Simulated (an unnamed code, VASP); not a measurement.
**One calculation of MoS2, two programs**

```
CELL_PARAMETERS angstrom
1.68705 1.02865 6.16075
-1.47595 0.98121 6.11330
0.06446 -1.73431 6.09594
ATOMIC_POSITIONS crystal
Mo 0.00000 0.00000 0.00000
S 0.74840 0.74840 0.74840
S 0.58490 0.58490 0.58490
```

Change from the starting cell: equal xy, yz and zx shear strains of +3 %, crystal datasets.

Alike in both runs: task electric field gradients; functional PBE; k mesh 13 × 13 × 13; occupations fermi-dirac, width 0.05 eV; no spin polarisation.

```csv
,VASP,unnamed code
version,VASP 6.6.1,unnamed code
potentials or method,"VASP PAW PBE potentials, release 64 (Mo_sv, S), cutoff 520 eV","all-electron PAW with datasets made for the crystal, scalar-relativistic"
```

|  | VASP | unnamed code | unnamed code less VASP |
| --- | --- | --- | --- |
| pressure (GPa) | 9.6 | 9.8 | +0.19 |
| traceless stress, the component that is largest in VASP (GPa) | 4.58 | 4.63 | +0.046 |
| rms of the force components (eV/Å) | 0.707 | 0.716 | +0.0093 |
| size of Vzz on the site where it differs most (V/Å²) | 101.5 | 98.8 | -2.74 |

Atom by atom the forces differ by 0.010 eV/Å (rms over components). The unnamed code ran all-electron here, and VASP with PAW potentials. The unnamed code's warnings: band levels unverified, printed levels off.

Run times:

|  | VASP | unnamed code |
| --- | --- | --- |
| wall time | not given | 219 s |
| run on | 4 cores (one MPI rank each) | 1 thread |
| processor | virtual AMD Turin | Intel Xeon Platinum 8488C (Sapphire Rapids) |
| launch command | `mpirun -np 4 vasp_std > vasp.out` | `dft run input.yaml --threads 1 --pin off --max-ram 4096MiB --backend cpu --events-out ev --progress --plain --runs-dir out` |

Each time is that of a single run on a host shared with other jobs, which can slow it. A run may also have computed things that aren't shown. The unnamed code was a development build.
